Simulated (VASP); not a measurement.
# O (Fmmm) in VASP: notebook

The runs below take O through relaxation of cell and atoms, single point, with LDA.

Program: VASP 6.6.1. These are calculated values, not measurements. Logs are shortened: lines on timing, memory, paths and dates and some standing lists are left out, and cuts for length are marked.

## (1) The cell of the first run

It takes space group Fmmm (No. 69, orthorhombic). The conventional cell has a = 2.957 Å, b = 4.215 Å, c = 6.690 Å, α = 90.00°, β = 90.00°, γ = 90.00°. O (site symmetry mm2) has 1 O at 1.17 Å within 1.6 Å.

## (2) Relaxation of cell and atoms, LDA

The input, INCAR:

```
PREC     = Accurate       # precision mode
ENCUT    = 600            # plane-wave cutoff, eV
EDIFF    = 1E-7           # SCF threshold, eV
ISMEAR   = 0              # smearing method
SIGMA    = 0.1            # smearing width, eV
LREAL    = False          # projectors in reciprocal space
LASPH    = True           # aspherical terms in the spheres
NELM     = 120            # most SCF steps
ALGO     = Normal         # electronic algorithm
ISIF     = 3              # what is computed and relaxed
LWAVE    = False          # write WAVECAR
LCHARG   = False          # write CHGCAR
IBRION   = 2              # ionic algorithm
NSW      = 100            # ionic steps
EDIFFG   = -0.05          # ionic threshold
GGA_COMPAT= False        
NELMIN   = 4
```

The input, KPOINTS:

```
Automatic mesh
0
Gamma
  8 8 8
```

The input, POSCAR:

```
O
1.0
    0.0000000000      2.1075500000      3.3448500000
    1.4783500000      0.0000000000      3.3448500000
    1.4783500000      2.1075500000      0.0000000000
O
2
Direct
    0.0871000000      0.0871000000      0.9129000000
    0.9129000000      0.9129000000      0.0871000000
```

Potentials or basis: VASP PAW LDA potentials, release 64 (O).

Run with:

```bash
$ cat potpaw_LDA.64/O/POTCAR > POTCAR
$ mpirun -np 1 vasp_std > vasp.out
```

OUTCAR:

```text
PREC = Accurate
   ENCUT = 600
   EDIFF = 1E-7
   ISMEAR = 0
   LREAL = False
   LASPH = True
   NELM = 120
   ISIF = 3
   IBRION = 2
   NSW = 100
   EDIFFG = -0.05
   NELMIN = 4

 ion  position               nearest neighbor table
   1  0.087  0.087  0.913-   2 1.17
   2  0.913  0.913  0.087-   1 1.17

  LATTYP: Found a face centered orthorhombic cell.
 ALAT       =     2.9567000000
 B/A-ratio  =     1.4256096324
 C/A-ratio  =     2.2625562282

  Lattice vectors:

 A1 = (   0.0000000000,   2.1075500000,   3.3448500000)
 A2 = (   1.4783500000,   0.0000000000,   3.3448500000)
 A3 = (   1.4783500000,   2.1075500000,   0.0000000000)

Analysis of symmetry for initial positions (statically):
=====================================================================
 Subroutine PRICEL returns:
 Original cell was already a primitive cell.

 Routine SETGRP: Setting up the symmetry group for a
 face centered orthorhombic supercell.

 Subroutine GETGRP returns: Found  8 space group operations
 (whereof  8 operations were pure point group operations)
 out of a pool of  8 trial point group operations.

The static configuration has the point symmetry D_2h.

Analysis of symmetry for dynamics (positions and initial velocities):
=====================================================================
 Subroutine PRICEL returns:
 Original cell was already a primitive cell.

 Routine SETGRP: Setting up the symmetry group for a
 face centered orthorhombic supercell.

 Subroutine GETGRP returns: Found  8 space group operations
 (whereof  8 operations were pure point group operations)
 out of a pool of  8 trial point group operations.

The dynamic configuration has the point symmetry D_2h.

 Subroutine INISYM returns: Found  8 space group operations
 (whereof  8 operations are pure point group operations),
 and found     1 'primitive' translations

----------------------------------------------------------------------------------------

                                     Primitive cell

  volume of cell :      20.8431

  direct lattice vectors                    reciprocal lattice vectors
     0.000000000  2.107550000  3.344850000    -0.338214902  0.237242296  0.149483534
     1.478350000  0.000000000  3.344850000     0.338214902 -0.237242296  0.149483534
     1.478350000  2.107550000  0.000000000     0.338214902  0.237242296 -0.149483534

  length of vectors
     3.953452735  3.656985131  2.574351515     0.439338769  0.439338769  0.439338769

  position of ions in fractional coordinates (direct lattice)
     0.087100000  0.087100000  0.912900000
     0.912900000  0.912900000  0.087100000

  ion indices of the primitive-cell ions
   primitive index   ion index
                 1           1
                 2           2

----------------------------------------------------------------------------------------

 KPOINTS: Automatic mesh

Automatic generation of k-mesh.
 Grid dimensions read from file:
 generate k-points for:    8    8    8

 Generating k-lattice:

  Cartesian coordinates                     Fractional coordinates (reciprocal lattice)
    -0.042276863  0.029655287  0.018685442     0.125000000  0.000000000 -0.000000000
     0.042276863 -0.029655287  0.018685442     0.000000000  0.125000000  0.000000000
     0.042276863  0.029655287 -0.018685442    -0.000000000  0.000000000  0.125000000

  Length of vectors
     0.054917346  0.054917346  0.054917346

  Shift w.r.t. Gamma in fractional coordinates (k-lattice)
     0.000000000  0.000000000  0.000000000

 Subroutine IBZKPT returns following result:
 ===========================================

 Found     95 irreducible k-points:

 Following reciprocal coordinates:
            Coordinates               Weight
  0.000000  0.000000  0.000000      1.000000
  0.125000 -0.000000 -0.000000      8.000000
  0.250000 -0.000000 -0.000000      8.000000
  0.375000 -0.000000  0.000000      8.000000
  0.500000 -0.000000 -0.000000      4.000000
  0.125000  0.125000  0.000000      2.000000
[... 16 lines left out ...]
  0.250000 -0.000000  0.125000      8.000000
  0.375000 -0.000000  0.125000      8.000000
 [... further k-points ...]
   k-points           NKPTS =     95   k-points in BZ     NKDIM =     95   number of bands    NBANDS=     10
   number of dos      NEDOS =    301   number of ions     NIONS =      2
   total plane-waves  NPLWV =  23040
   dimension x,y,z NGX =    32 NGY =   30 NGZ =   24
   dimension x,y,z NGXF=    64 NGYF=   60 NGZF=   48
   ions per type =               2
   NGX,Y,Z   is equivalent  to a cutoff of  13.46, 13.64, 15.50 a.u.
   NGXF,Y,Z  is equivalent  to a cutoff of  26.91, 27.28, 31.00 a.u.
 SYSTEM =  unknown system
   PREC   = accura    normal or accurate (medium, high low for compatibility)
   ISTART =      0    job   : 0-new  1-cont  2-samecut
   ICHARG =      2    charge: 1-file 2-atom 10-const
   ISPIN  =      1    spin polarized calculation?
   LNONCOLLINEAR =      F non collinear calculations
   LSORBIT =      F    spin-orbit coupling
   LASPH  =      T    aspherical Exc in radial PAW
   ENCUT  =  600.0 eV  44.10 Ry    6.64 a.u.   7.90  7.30  5.14*2*pi/ulx,y,z
   NELM   =    120;   NELMIN=  4; NELMDL= -5     # of ELM steps
   EDIFF  = 0.1E-06   stopping-criterion for ELM
   LREAL  =      F    real-space projection
   EDIFFG = -.5E-01   stopping-criterion for IOM
   NSW    =    100    number of steps for IOM
   IBRION =      2    ionic relax: 0-MD 1-quasi-New 2-CG
   NFREE  =      1    steps in history (QN), initial steepest desc. (CG)
   ISIF   =      3    stress and relaxation
   ISYM   =      2    0-nonsym 1-usesym 2-fastsym
   POTIM  = 0.5000    time-step for ionic-motion
   TEBEG  =    0.0;   TEEND  =   0.0 temperature during run
   PSTRESS=    0.0 pullay stress
   NELECT =      12.0000    total number of electrons
   NUPDOWN=      -1.0000    fix difference up-down
   EMIN   =  10.00;   EMAX   =-10.00  energy-range for DOS
   EFERMI =   0.00;   METHOD = LEGACY
   ISMEAR =     0;   SIGMA  =   0.10  broadening in eV -4-tet -1-fermi 0-gaus
   EFERMI_NEDOS =   21; number of points for ismear=-14 and -15
   IALGO  =     38    algorithm
   IMIX   =      4    mixing-type and parameters
     AMIX     =   0.40;   BMIX     =  1.00
     AMIX_MAG =   1.60;   BMIX_MAG =  1.00
  volume/ion in A,a.u.               =      10.42        70.33
  Fermi-wavevector in a.u.,A,eV,Ry     =   1.361909  2.573634 25.236021  1.854795
  Thomas-Fermi vector in A             =   2.488444
   LORBIT       =      0    0 simple, 1 ext, 2 COOP (PROOUT), +10 PAW based schemes
   GGA     = CA    functional components
   LHFCALC =     F    Hartree Fock is set to
   AEXX    =    0.0000 exact exchange contribution
   IVDW    =     0    specifies the selected vdW correction
   LEPSILON=     F    determine dielectric tensor
   LRPA    =     F    only Hartree local field effects (RPA)
 conjugate gradient relaxation of ions
 non-spin polarized calculation
 Gauss-broadening in eV      SIGMA  =   0.10
  energy-cutoff  :      600.00
  volume of cell :       20.84
 maximum number of plane-waves:       708
   NGX = 15   NGY = 15   NGZ = 11

--------------------------------------- Ionic step        1  -------------------------------------------

 number of electron      12.0000000 magnetization

 Free energy of the ion-electron system (eV)
  ---------------------------------------------------
  ext. energy  EPLUGINS =         0.00000000
  ---------------------------------------------------
  free energy    TOTEN  =       -10.68026603 eV

  energy without entropy =      -10.67350203  energy(sigma->0) =      -10.67688403

------------------------ aborting loop because EDIFF is reached ----------------------------------------

  FORCE on cell =-STRESS in cart. coord.  units (eV):
  Direction    XX          YY          ZZ          XY          YZ          ZX
  --------------------------------------------------------------------------------------
  -------------------------------------------------------------------------------------
  Total       -1.2055464     -1.8630041      6.2379273      0.0000000      0.0000000      0.0000000
  in kB      -92.6686229   -143.2064541    479.5005337      0.0000000      0.0000000      0.0000000
  external PRESSURE =      81.2084856 kB  Pullay stress =       0.0000000 kB
[... 89 lines left out ...]
  FREE ENERGIE OF THE ION-ELECTRON SYSTEM (eV)
  ---------------------------------------------------
  free  energy   TOTEN  =        -8.8438654999 eV

  energy  without entropy=       -8.8371010643  energy(sigma->0) =       -8.84048328

 E-fermi :  -0.0601     XC(G=0): -10.7318

 val. band max:       -0.1010143226   @ k =  -0.3750   0.3750   0.1250
 cond. band min:      -0.0580748716   @ k =   0.5000   0.2500   0.1250
 fundamental gap:      0.0429394509
 Fermi energy:        -0.0600548770

 k-point     1 :       0.0000    0.0000    0.0000
  band No.  band energies     occupation
      1     -24.1743      2.00000
      2     -13.7814      2.00000
      3      -8.1576      2.00000
      4      -3.7203      2.00000
      5      -3.3917      2.00000
      6       0.5431      0.00000
      7       1.1571      0.00000
      8       7.7455      0.00000
      9      10.2855      0.00000
     10      16.7937      0.00000
[... 287 lines left out ...]
 k-point    24 :       0.3750   -0.0000    0.1250
  band No.  band energies     occupation
      1     -23.4931      2.00000
      2     -13.5178      2.00000
      3      -7.3648      2.00000
      4      -5.8330      2.00000
      5      -4.0642      2.00000
      6      -1.0500      2.00000
      7       0.7246      0.00000
      8       7.3286      0.00000
      9      13.8103      0.00000
     10      16.7591      0.00000

 [... further k-points ...]

[... ionic steps 4 to 21 ...]

--------------------------------------- Ionic step       22  -------------------------------------------

 number of electron      12.0000001 magnetization

------------------------ aborting loop because EDIFF is reached ----------------------------------------

  FORCE on cell =-STRESS in cart. coord.  units (eV):
  Direction    XX          YY          ZZ          XY          YZ          ZX
  --------------------------------------------------------------------------------------
  -------------------------------------------------------------------------------------
  Total        0.0915675      0.0032056     -0.2039058      0.0000000      0.0000000      0.0000000
  in kB        7.7983014      0.2730004    -17.3655410      0.0000000      0.0000000      0.0000000
  external PRESSURE =      -3.0980797 kB  Pullay stress =       0.0000000 kB
[... 57 lines left out ...]
  energy  without entropy=      -11.0094232733  energy(sigma->0) =      -11.01315892

--------------------------------------- Ionic step       24  -------------------------------------------

 number of electron      12.0000001 magnetization

 Free energy of the ion-electron system (eV)
  ---------------------------------------------------
  ext. energy  EPLUGINS =         0.00000000
  ---------------------------------------------------
  free energy    TOTEN  =       -11.01694315 eV

  energy without entropy =      -11.00943629  energy(sigma->0) =      -11.01318972

 E-fermi :   1.4703     XC(G=0): -11.1461

 val. band max:        1.4584143139   @ k =   0.3750   0.1250   0.1250
 cond. band min:       1.4935260173   @ k =   0.3750  -0.2500   0.2500
 fundamental gap:      0.0351117033
 Fermi energy:         1.4703078718

 k-point     1 :       0.0000    0.0000    0.0000
  band No.  band energies     occupation
      1     -26.1476      2.00000
      2     -13.0815      2.00000
      3      -7.7902      2.00000
      4      -3.3807      2.00000
      5      -2.7589      2.00000
      6       2.9289      0.00000
      7       3.4933      0.00000
      8      11.9632      0.00000
      9      12.8898      0.00000
     10      14.6058      0.00000
[... 287 lines left out ...]
 k-point    24 :       0.3750   -0.0000    0.1250
  band No.  band energies     occupation
      1     -25.1284      2.00000
      2     -12.0075      2.00000
      3      -7.7331      2.00000
      4      -5.6321      2.00000
      5      -3.5064      2.00000
      6      -0.0118      2.00000
      7       2.9441      0.00000
      8      11.4814      0.00000
      9      15.4033      0.00000
     10      18.2703      0.00000

 [... further k-points ...]

------------------------ aborting loop because EDIFF is reached ----------------------------------------

  FORCE on cell =-STRESS in cart. coord.  units (eV):
  Direction    XX          YY          ZZ          XY          YZ          ZX
  --------------------------------------------------------------------------------------
  -------------------------------------------------------------------------------------
  Total        0.0955562      0.0043936     -0.0553584     -0.0000000      0.0000000      0.0000000
  in kB        8.1273994      0.3736944     -4.7084257     -0.0000000      0.0000000      0.0000000
  external PRESSURE =       1.2642227 kB  Pullay stress =       0.0000000 kB
[... 17 lines left out ...]
  FREE ENERGIE OF THE ION-ELECTRON SYSTEM (eV)
  ---------------------------------------------------
  free  energy   TOTEN  =       -11.0169431479 eV

  energy  without entropy=      -11.0094362945  energy(sigma->0) =      -11.01318972

 reached required accuracy - stopping structural energy minimisation
```

Run time: 4.7 min. Hardware: 1 thread of Intel Xeon 8481C, shared host; peak memory 0.15 GiB.

What came out:

```yaml
Free_energy: -11.0169 eV
Relaxed_volume: 9.42 Å³/atom
Relaxed_cell: a = 4.114 Å, b = 3.935 Å, c = 2.306 Å, α = 77.67°, β = 69.13°, γ = 33.21°
Space_group_after_relaxing_to_0.1_Å: Fmmm (No. 69)
Pressure_after_relaxing: 0.1 GPa
Largest_force_after_relaxing: 0.008 eV/Å
Band_gap_on_the_k_mesh: zero (bands 6 and 7 overlap by 2.53 eV)
```

Forces on the atoms (eV/Å):
```
O    0.000  0.000 -0.008
O    0.000  0.000  0.008
```

Final structure:
```cif
data_structure
_symmetry_space_group_name_H-M 'P 1'
_symmetry_Int_Tables_number 1
_cell_length_a 4.1138
_cell_length_b 3.9346
_cell_length_c 2.3061
_cell_angle_alpha 77.668
_cell_angle_beta 69.127
_cell_angle_gamma 33.206
_cell_volume 18.84
loop_
_atom_site_label
_atom_site_type_symbol
_atom_site_fract_x
_atom_site_fract_y
_atom_site_fract_z
_atom_site_occupancy
O1 O 0.08266 0.08265 0.91734 1
O2 O 0.91735 0.91734 0.08265 1
```

Caveat: the standard files for N, O and F lose accuracy on very short bonds; spin is off for a triplet molecule.

[end of part 1 of 2]

The gap in the log of VASP goes by the Fermi energy; the results here count the filled bands.